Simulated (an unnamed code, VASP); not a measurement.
Two plane-wave programs on Ca

POSCAR

```
Ca
1.0
    3.8718341457      0.0000000000      0.0000000000
   -1.9359170728      3.3531067294      0.0000000000
    0.0000000000      0.0000000000     12.5906693803
Ca
4
Direct
    0.0000000000      0.0000000000      0.0000000000
    0.3333333300      0.6666666700      0.2500000000
    0.0000000000      0.0000000000      0.5000000000
    0.6666666700      0.3333333300      0.7500000000
```

File INCAR.step1:

```
PREC = Accurate
ENCUT = 520
ISMEAR = 0
SIGMA = 0.1
LREAL = F
LASPH = T
NELM = 80
NBANDS = 28
GGA = PE
ALGO = Normal
EDIFF = 1E-4
LWAVE = T
LCHARG = F
```

Contents of INCAR.step2:

```
PREC = Accurate
ENCUT = 520
EDIFF = 1E-6
ISMEAR = 0
SIGMA = 0.1
LREAL = F
LASPH = T
NELM = 80
ALGO = Normal
ISIF = 2
LWAVE = F
LCHARG = F
METAGGA = R2SCAN
LMIXTAU = T
NBANDS = 28
ISTART = 1
```

File KPOINTS:

```
Automatic mesh
0
Gamma
  12 12 4
```

Input for the unnamed code:

```yaml
crystal:
  lattice:
    - [3.8718341457, 0.0, 0.0]
    - [-1.9359170728, 3.3531067294, 0.0]
    - [0.0, 0.0, 12.5906693803]
  atoms:
    - { symbol: Ca, position: [0.0, 0.0, 0.0] }
    - { symbol: Ca, position: [0.33333333, 0.66666667, 0.25] }
    - { symbol: Ca, position: [0.0, 0.0, 0.5] }
    - { symbol: Ca, position: [0.66666667, 0.33333333, 0.75] }
basis:
  ecutwfc: 500
kpoints:
  mp_grid: { grid: [12, 12, 4] }
hamiltonian:
  xc: r2scan
scf:
  occupations: { method: gaussian, width: 0.1 }
output:
  forces: true
  stress: true
  eigenvalues: true
```

Alike in both runs: task single point; functional r2SCAN; k mesh 12 × 12 × 4; occupations gaussian, width 0.1 eV; no spin polarisation.

```csv
,VASP,unnamed code
version,VASP 6.6.1,unnamed code
potentials or method,"VASP PAW PBE potentials, release 64 (Ca_sv)","scalar-relativistic, plane waves, PAW"
plane-wave cutoff (eV),520,500
valence electrons in the cell,40,40
```

The unnamed code gave:

| Quantity | Value |
| --- | --- |
| gap on the k mesh at the Fermi level (eV) | none |
| pressure (GPa) | 1.1 |
| traceless stress, the component that is largest in VASP (GPa) | 0.28 |

Problem. Which values does VASP return?

Solution. gap on the k mesh at the Fermi level (eV): none; pressure (GPa): 1.2; traceless stress, the component that is largest in VASP (GPa): 0.29.

VASP's potentials were made for PBE, not for r2SCAN. A gap of «none» marks a metal or a gap that the smearing closes. The functional is the same, so the differences come from potentials, cutoffs and numerics.

Time and hardware:

- unnamed code: 38 s of wall time on 1 thread (processor not recorded), started by `dft run input.yaml --threads 1 --pin off --max-ram 1331MiB --backend cpu --events-out ev --progress --plain --runs-dir out`.

Each time is that of a single run on a shared host, so it is rough. A time includes anything else that the run computed. The unnamed code was a development build. These times show the scale of the cost.
